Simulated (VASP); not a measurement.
# Cr2BO3F in VASP: single point with r2SCAN

Aim: the single point of Cr2BO3F with r2SCAN.

Everything below comes from runs of VASP 6.6.1. Logs are shortened: lines on timing, memory, paths and dates and some standing lists are left out, and cuts for length are marked.

### 1 The cell of the first run

The cell holds a disordered packing, 14 atoms: a = 5.317 Å, b = 6.161 Å, c = 5.747 Å, α = 90.70°, β = 90.73°, γ = 81.89°.

### 2 Single point, r2SCAN

POSCAR reads:

```
Cr2BO3F
1.0
    5.2573970000      0.6627740000     -0.4381160000
    0.1669780000      6.1178230000      0.7120820000
    0.4924770000     -0.7445780000      5.6774510000
B Cr O F
2 4 6 2
Direct
    0.0611010000      0.3264690000      0.3920050000
    0.2128890000      0.5057180000      0.0799440000
    0.6536070000      0.2666820000      0.1503370000
    0.0869800000      0.7606630000      0.4424110000
    0.7449480000      0.1410800000      0.6519000000
    0.5443890000      0.7913920000      0.1370600000
    0.5081890000      0.5157280000      0.8161840000
    0.8615650000      0.5359150000      0.9081320000
    0.5238620000      0.8080050000      0.6830030000
    0.4025220000      0.4263660000      0.5035820000
    0.7248570000      0.5417320000      0.4613680000
    0.2441600000      0.1376670000      0.8642430000
    0.1185350000      0.0400250000      0.1489640000
    0.3727950000      0.0914040000      0.3985940000
```

INCAR.step1 reads:

```
PREC = Accurate
ENCUT = 520
ISMEAR = 1
SIGMA = 0.0715
LREAL = F
LASPH = T
NELM = 100
NBANDS = 65
GGA = PE
ALGO = Normal
EDIFF = 1E-4
LWAVE = T
LCHARG = F
```

INCAR.step2 reads:

```
PREC = Accurate
ENCUT = 520
EDIFF = 1E-7
ISMEAR = 1
SIGMA = 0.0715
LREAL = F
LASPH = T
NELM = 100
ALGO = Normal
ISIF = 2
LWAVE = F
LCHARG = T
METAGGA = R2SCAN
LMIXTAU = T
LELF = T
LVHAR = T
NBANDS = 65
ISTART = 1
```

KPOINTS reads:

```
Automatic mesh
0
Gamma
  4 3 3
  0 0.5 0.5
```

Potentials or basis: VASP PAW PBE potentials, release 64 (B, Cr_pv, O, F).

Launch:

```console
$ cat potpaw_PBE.64/B/POTCAR potpaw_PBE.64/Cr_pv/POTCAR potpaw_PBE.64/O/POTCAR potpaw_PBE.64/F/POTCAR > POTCAR
$ cp INCAR.step1 INCAR
$ mpirun -np 1 vasp_std > vasp.out
$ cp INCAR.step2 INCAR
$ mpirun -np 1 vasp_std > vasp.out
```

OUTCAR:

```text
PREC = Accurate
   ENCUT = 520
   EDIFF = 1E-7
   ISMEAR = 1
   LREAL = F
   LASPH = T
   NELM = 100
   ISIF = 2
   METAGGA = R2SCAN
   ISTART = 1

 ion  position               nearest neighbor table
   1  0.061  0.326  0.392-   3 2.63   5 2.65
   2  0.213  0.506  0.080-   3 2.62   4 2.63
   3  0.654  0.267  0.150-  14 2.45  11 2.51   7 2.52  10 2.55   8 2.55   2 2.62   1 2.63   5 2.99
                             5 3.01   6 3.06
   4  0.087  0.761  0.442-  13 2.45  10 2.49  11 2.51   2 2.63   5 3.01   6 3.05
   5  0.745  0.141  0.652-  14 2.49  10 2.50   9 2.51   1 2.65   3 2.99   4 3.01   3 3.01
   6  0.544  0.791  0.137-  14 2.45   8 2.51   7 2.52  11 2.52   4 3.05   3 3.06
   7  0.508  0.516  0.816-   8 1.97   6 2.52   3 2.52
   8  0.862  0.536  0.908-   7 1.97   6 2.51   3 2.55
   9  0.524  0.808  0.683-   5 2.51
  10  0.403  0.426  0.504-  11 1.96   4 2.49   5 2.50   3 2.55
  11  0.725  0.542  0.461-  10 1.96   4 2.51   3 2.51   6 2.52
  12  0.244  0.138  0.864-  13 1.91
  13  0.119  0.040  0.149-  12 1.91   4 2.45
  14  0.373  0.091  0.399-   3 2.45   6 2.45   5 2.49

  LATTYP: Found a triclinic cell.
 ALAT       =     6.1613878864
 B/A-ratio  =     1.2252698690
 C/A-ratio  =     0.9327778693
 COS(alpha) =     0.0008857562
 COS(beta)  =     0.0121475179
 COS(gamma) =     0.7168094539

  Lattice vectors:

 A1 = (  -0.1669780000,  -6.1178230000,  -0.7120820000)
 A2 = (   5.0904190000,  -5.4550490000,  -1.1501980000)
 A3 = (   0.4924770000,  -0.7445780000,   5.6774510000)

Analysis of symmetry for initial positions (statically):
=====================================================================
 Subroutine PRICEL returns:
 Original cell was already a primitive cell.

 Routine SETGRP: Setting up the symmetry group for a
 triclinic supercell.

 Subroutine GETGRP returns: Found  1 space group operations
 (whereof  1 operations were pure point group operations)
 out of a pool of  2 trial point group operations.

The static configuration has the point symmetry C_1 .

Analysis of symmetry for dynamics (positions and initial velocities):
=====================================================================
 Subroutine PRICEL returns:
 Original cell was already a primitive cell.

 Routine SETGRP: Setting up the symmetry group for a
 triclinic supercell.

 Subroutine GETGRP returns: Found  1 space group operations
 (whereof  1 operations were pure point group operations)
 out of a pool of  2 trial point group operations.

The dynamic configuration has the point symmetry C_1 .

 Subroutine INISYM returns: Found  1 space group operations
 (whereof  1 operations are pure point group operations),
 and found     1 'primitive' translations

----------------------------------------------------------------------------------------

                                     Primitive cell

  volume of cell :     186.3746

  direct lattice vectors                    reciprocal lattice vectors
     5.257397000  0.662774000 -0.438116000     0.189209495 -0.003204972 -0.016832849
     0.166978000  6.117823000  0.712082000    -0.018439507  0.161311566  0.022754943
     0.492477000 -0.744578000  5.677451000     0.016913602 -0.020479474  0.171982440

  length of vectors
     5.317089262  6.161387886  5.747206265     0.189983814  0.163948846  0.174021373

  position of ions in fractional coordinates (direct lattice)
     0.061101000  0.326469000  0.392005000
     0.212889000  0.505718000  0.079944000
     0.653607000  0.266682000  0.150337000
     0.086980000  0.760663000  0.442411000
     0.744948000  0.141080000  0.651900000
     0.544389000  0.791392000  0.137060000
     0.508189000  0.515728000  0.816184000
     0.861565000  0.535915000  0.908132000
     0.523862000  0.808005000  0.683003000
     0.402522000  0.426366000  0.503582000
     0.724857000  0.541732000  0.461368000
     0.244160000  0.137667000  0.864243000
     0.118535000  0.040025000  0.148964000
     0.372795000  0.091404000  0.398594000

  ion indices of the primitive-cell ions
   primitive index   ion index
                 1           1
                 2           2
                 3           3
                 4           4
                 5           5
                 6           6
                 7           7
                 8           8
                 9           9
                10          10
                11          11
                12          12
                13          13
                14          14

----------------------------------------------------------------------------------------

 KPOINTS: Automatic mesh

Automatic generation of k-mesh.
 Grid dimensions read from file:
 generate k-points for:    4    3    3

 Generating k-lattice:

  Cartesian coordinates                     Fractional coordinates (reciprocal lattice)
     0.047302374 -0.000801243 -0.004208212     0.250000000  0.000000000  0.000000000
    -0.006146502  0.053770522  0.007584981     0.000000000  0.333333333 -0.000000000
     0.005637867 -0.006826491  0.057327480    -0.000000000  0.000000000  0.333333333

  Length of vectors
     0.047495954  0.054649615  0.058007124

  Shift w.r.t. Gamma in fractional coordinates (k-lattice)
     0.000000000  0.500000000  0.500000000

 Subroutine IBZKPT returns following result:
 ===========================================

 Found     19 irreducible k-points:

 Following reciprocal coordinates:
            Coordinates               Weight
 -0.000000  0.166667  0.166667      2.000000
  0.250000  0.166667  0.166667      2.000000
  0.500000  0.166667  0.166667      2.000000
 -0.250000  0.166667  0.166667      2.000000
 -0.000000  0.500000  0.166667      2.000000
  0.250000  0.500000  0.166667      2.000000
[... 11 lines left out ...]
  0.250000  0.500000  0.500000      2.000000
  0.500000  0.500000  0.500000      1.000000
   k-points           NKPTS =     19   k-points in BZ     NKDIM =     19   number of bands    NBANDS=     65
   number of dos      NEDOS =    301   number of ions     NIONS =     14
   total plane-waves  NPLWV =  92160
   dimension x,y,z NGX =    40 NGY =   48 NGZ =   48
   dimension x,y,z NGXF=    80 NGYF=   96 NGZF=   96
   ions per type =               2   4   6   2
   NGX,Y,Z   is equivalent  to a cutoff of  12.51, 12.95, 13.88 a.u.
   NGXF,Y,Z  is equivalent  to a cutoff of  25.01, 25.90, 27.77 a.u.
 SYSTEM =  unknown system
   PREC   = accura    normal or accurate (medium, high low for compatibility)
   ISTART =      1    job   : 0-new  1-cont  2-samecut
   ICHARG =      0    charge: 1-file 2-atom 10-const
   ISPIN  =      1    spin polarized calculation?
   LNONCOLLINEAR =      F non collinear calculations
   LSORBIT =      F    spin-orbit coupling
   LASPH  =      T    aspherical Exc in radial PAW
   ENCUT  =  520.0 eV  38.22 Ry    6.18 a.u.   9.89 11.46 10.69*2*pi/ulx,y,z
   NELM   =    100;   NELMIN=  2; NELMDL=  0     # of ELM steps
   EDIFF  = 0.1E-06   stopping-criterion for ELM
   LREAL  =      F    real-space projection
   EDIFFG = 0.1E-05   stopping-criterion for IOM
   NSW    =      0    number of steps for IOM
   IBRION =     -1    ionic relax: 0-MD 1-quasi-New 2-CG
   NFREE  =      0    steps in history (QN), initial steepest desc. (CG)
   ISIF   =      2    stress and relaxation
   ISYM   =      2    0-nonsym 1-usesym 2-fastsym
   POTIM  = 0.5000    time-step for ionic-motion
   TEBEG  =    0.0;   TEEND  =   0.0 temperature during run
   PSTRESS=    0.0 pullay stress
   NELECT =     104.0000    total number of electrons
   NUPDOWN=      -1.0000    fix difference up-down
   EMIN   =  10.00;   EMAX   =-10.00  energy-range for DOS
   EFERMI =   0.00;   METHOD = LEGACY
   ISMEAR =     1;   SIGMA  =   0.07  broadening in eV -4-tet -1-fermi 0-gaus
   EFERMI_NEDOS =   21; number of points for ismear=-14 and -15
   IALGO  =     38    algorithm
   IMIX   =      4    mixing-type and parameters
     AMIX     =   0.40;   BMIX     =  1.00
     AMIX_MAG =   1.60;   BMIX_MAG =  1.00
  volume/ion in A,a.u.               =      13.31        89.84
  Fermi-wavevector in a.u.,A,eV,Ry     =   1.347795  2.546963 24.715667  1.816550
  Thomas-Fermi vector in A             =   2.475516
   LORBIT       =      0    0 simple, 1 ext, 2 COOP (PROOUT), +10 PAW based schemes
   METAGGA = R2SCAN    functional components
   LHFCALC =     F    Hartree Fock is set to
   AEXX    =    0.0000 exact exchange contribution
   IVDW    =     0    specifies the selected vdW correction
   LEPSILON=     F    determine dielectric tensor
   LRPA    =     F    only Hartree local field effects (RPA)
 non-spin polarized calculation
 Methfessel and Paxton  Order N= 1 SIGMA  =   0.07
  energy-cutoff  :      520.00
  volume of cell :      186.37
 maximum number of plane-waves:      5036
   NGX = 19   NGY = 23   NGZ = 21

 number of electron     104.0000011 magnetization

 Free energy of the ion-electron system (eV)
  ---------------------------------------------------
  ext. energy  EPLUGINS =         0.00000000
  ---------------------------------------------------
  free energy    TOTEN  =       -97.31674405 eV

  energy without entropy =      -97.31541012  energy(sigma->0) =      -97.31629941

 E-fermi :   2.6186     XC(G=0): -10.8667

 val. band max:        2.6178069922   @ k =   0.0000  -0.1667   0.1667
 cond. band min:       2.6226018227   @ k =  -0.2500   0.1667   0.5000
 fundamental gap:      0.0047948305
 Fermi energy:         2.6186156366

 k-point     1 :      -0.0000    0.1667    0.1667
  band No.  band energies     occupation
      1     -42.6726      2.00000
      2     -42.5159      2.00000
      3     -42.5083      2.00000
      4     -42.4893      2.00000
      5     -42.4710      2.00000
      6     -42.4236      2.00000
[... 1262 lines left out ...]
     63       3.5254     -0.00000
     64       3.5925     -0.00000
 [bands above 64 left out]

------------------------ aborting loop because EDIFF is reached ----------------------------------------

  FORCE on cell =-STRESS in cart. coord.  units (eV):
  Direction    XX          YY          ZZ          XY          YZ          ZX
  --------------------------------------------------------------------------------------
  -------------------------------------------------------------------------------------
  Total      -40.1187353    -32.8079339    -28.0601731      0.4494763     -0.9870464      3.4433246
  in kB     -344.8824774   -282.0348504   -241.2205160      3.8639425     -8.4851883     29.6006920
  external PRESSURE =    -289.3792813 kB  Pullay stress =       0.0000000 kB

 VOLUME and BASIS-vectors are now :
 -----------------------------------------------------------------------------
  energy-cutoff  :      520.00
  volume of cell :      186.37
      direct lattice vectors                 reciprocal lattice vectors
     5.257397000  0.662774000 -0.438116000     0.189209495 -0.003204972 -0.016832849
     0.166978000  6.117823000  0.712082000    -0.018439507  0.161311566  0.022754943
     0.492477000 -0.744578000  5.677451000     0.016913602 -0.020479474  0.171982440

 POSITION                                       TOTAL-FORCE (eV/Angst)
 -----------------------------------------------------------------------------------
      0.56880      1.74590      2.43129         0.393569      0.469847      0.450219
      1.24306      3.17547      0.72072        -1.153525     -0.113407     -0.804025
      3.55484      1.95277      0.75707        -0.421998      1.951302      0.891328
      0.80218      4.38184      3.01531         0.585402     -0.728788     -1.130005
      4.26109      0.87144      3.47522        -1.387885      0.320229     -0.681308
      3.06171      5.10035      1.10318        -0.149809     -1.189888     -1.334850
      3.15982      2.88423      4.77844        -1.613546     -1.197907      2.812345
      5.06631      3.17348      5.16002         2.612933     -0.537653      3.645401
      3.22543      4.78188      4.22357         0.346563      1.653375      0.912822
      2.43541      2.50026      2.98632        -3.593594      0.273277     -0.495237
      4.12853      3.45111      2.68758         3.360210      1.242111     -3.439179
      1.73225      0.36055      4.89776         0.816430      0.981595     -0.643197
      0.70323      0.21251      0.82230        -2.762861     -2.269940     -0.090295
      2.17149      0.50949      2.16476         2.968111     -0.854153     -0.094017
 -----------------------------------------------------------------------------------
    total drift:                                0.005827      0.001184      0.003887

  FREE ENERGIE OF THE ION-ELECTRON SYSTEM (eV)
  ---------------------------------------------------
  free  energy   TOTEN  =       -97.3167440536 eV

  energy  without entropy=      -97.3154101161  energy(sigma->0) =      -97.31629941
```

Wall time 51 min (1 thread of Intel Xeon Platinum 8259CL at 2.50GHz (Skylake/Cascade Lake), shared host); peak memory 0.44 GiB.

Results:

- Free energy: -97.3167 eV
- Pressure: -28.9 GPa
- Largest force: 4.966 eV/Å
- Band gap on the k mesh: zero (bands 52 and 53 overlap by 0.12 eV)

Forces in eV/Å, atoms in the order of the input:
```
B    0.394  0.470  0.450
B   -1.154 -0.113 -0.804
Cr  -0.422  1.951  0.891
Cr   0.585 -0.729 -1.130
Cr  -1.388  0.320 -0.681
Cr  -0.150 -1.190 -1.335
O   -1.614 -1.198  2.812
O    2.613 -0.538  3.645
O    0.347  1.653  0.913
O   -3.594  0.273 -0.495
O    3.360  1.242 -3.439
O    0.816  0.982 -0.643
F   -2.763 -2.270 -0.090
F    2.968 -0.854 -0.094
```

Stress tensor (GPa, compression positive):
```
-34.49   0.39   2.96
  0.39 -28.20  -0.85
  2.96  -0.85 -24.12
```

Levels at points of the mesh, in eV from the Fermi level:
| k point | band 48 | band 49 | band 50 | band 51 | band 52 | band 53 | band 54 | band 55 | band 56 | band 57 |
| --- | --- | --- | --- | --- | --- | --- | --- | --- | --- | --- |
| (0.00, 0.50, 0.50) | -0.44 | -0.40 | -0.23 | -0.07 | -0.03 | 0.10 | 0.16 | 0.27 | 0.34 | 0.47 |
| (0.50, 0.50, 0.50) | -0.52 | -0.40 | -0.26 | -0.18 | -0.13 | 0.10 | 0.17 | 0.22 | 0.30 | 0.38 |

Caveat: the k points lie up to 0.36 Å⁻¹ apart; the PAW data sets were made with another functional, which shifts forces and pressure a little; the run has no spin polarisation; semilocal functionals often make such compounds metallic where correlation or magnetic order opens a gap, which also shifts bond lengths. With open d or f shells a metallic result of r2SCAN can be an artefact of self-interaction; +U or a hybrid may open a gap.
